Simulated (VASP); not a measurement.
The system is Pb.

```
Pb
1.0
     0.00000    2.47502    2.47502
     2.47502    0.00000    2.47502
     2.47502    2.47502    0.00000
Pb
1
Direct
  0.00000 0.00000 0.00000
```

| Item | Value |
| --- | --- |
| Program | VASP 6.6.1 |
| Task | relaxation of cell and atoms |
| Functional | LDA |
| Potentials or basis | VASP PAW LDA potentials, release 64 (Pb_d) |
| Cutoff | 600 eV |
| k mesh | 8 × 8 × 8 |
| Occupations | fermi-dirac, width 0.05 eV |
| Spin | no spin polarisation |

At the start: pressure -1.7 GPa; volume 30.32 Å³/atom.

How do energy, volume and symmetry change on relaxing?

Over 3 steps the energy falls by 5.8 meV/atom and the volume is 29.28 Å³/atom (-3.4 %); space group Fm-3m (No. 225, to 0.1 Å) before and after.

Step by step:
```
step  energy change (eV)  largest force (eV/Å)  pressure (GPa)  volume (Å³)
   1              0.0000                0.0000           -1.72        30.32
   2             -0.0050                0.0000            0.70        28.91
   3             -0.0058                0.0000           -0.01        29.28
```

Final structure:
```
Pb
1.0
     0.00000    2.44630    2.44630
     2.44630    0.00000    2.44630
     2.44630    2.44630    0.00000
Pb
1
Direct
  0.00000 0.00000 0.00000
```

Time and hardware: a run of the LDA cell relaxation behind this needed 8.5 s (wall time) on one MPI rank of Intel Xeon 6975P-C (Granite Rapids). The command was `mpirun -np 1 vasp_std > vasp.out`. The host was shared with other jobs.
